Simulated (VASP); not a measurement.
Write the native input for VASP 6.6.1 that does the following.

* Task: relaxation of cell and atoms
* Functional: LDA
* Potentials or basis: VASP PAW LDA potentials, release 64 (Na_pv)
* Cutoff: 500 eV
* k mesh: 6 × 6 × 4
* Occupations: methfessel-paxton, width 0.1 eV
* Spin: no spin polarisation
* Dipole correction: no
* Further INCAR settings: ALGO = Normal; EDIFF = 1e-07; IBRION = 2; EDIFFG = -0.03; NSW = 80; ISIF = 3

The structure of Na lies in POSCAR:

```
Na
1.0
    3.8100000000      0.0000000000      0.0000000000
   -1.9050000000      3.2995567884      0.0000000000
    0.0000000000      0.0000000000      6.2217300000
Na
2
Direct
    0.3333333333      0.6666666667      0.2500000000
    0.6666666667      0.3333333333      0.7500000000
```

This isn't the form of Na at room conditions, which is bcc.

The input as run:

INCAR

```
PREC = Accurate ; ENCUT = 500
EDIFF = 1E-7 ; ISMEAR = 1
SIGMA = 0.1 ; LREAL = False
LASPH = True ; NELM = 120
ALGO = Normal ; ISIF = 3
LWAVE = False ; LCHARG = False
GGA = CA ; IBRION = 2
NSW = 80 ; EDIFFG = -0.03
GGA_COMPAT = False ; NELMIN = 4
```

KPOINTS

```
regular mesh
0
Gamma
  6 6 4
```

Potentials or basis: VASP PAW LDA potentials, release 64 (Na_pv).

The run is started by

```sh
$ cat potpaw_LDA.64/Na_pv/POTCAR > POTCAR
$ mpirun -np 1 vasp_std > vasp.out
```

Results of the run:

* Relaxed volume: 33.10 Å³/atom
* Relaxed cell: a = 3.649 Å, b = 3.649 Å, c = 5.740 Å, α = 90.00°, β = 90.00°, γ = 120.00°
* Space group after relaxing (to 0.1 Å): P6_3/mmc (No. 194)
* Energy gained by relaxing: 25.0 meV/atom
* Ionic steps: 4
* Pressure after relaxing: 0.0 GPa
* Band gap on the k mesh: zero (bands 7 and 8 overlap by 4.50 eV)

Caveat: the volume moved by over 15 % at a fixed basis, so the end points are rough.

Run time: 28 s on 1 thread of Intel Xeon 8481C, on a shared host, peak memory 0.16 GiB.
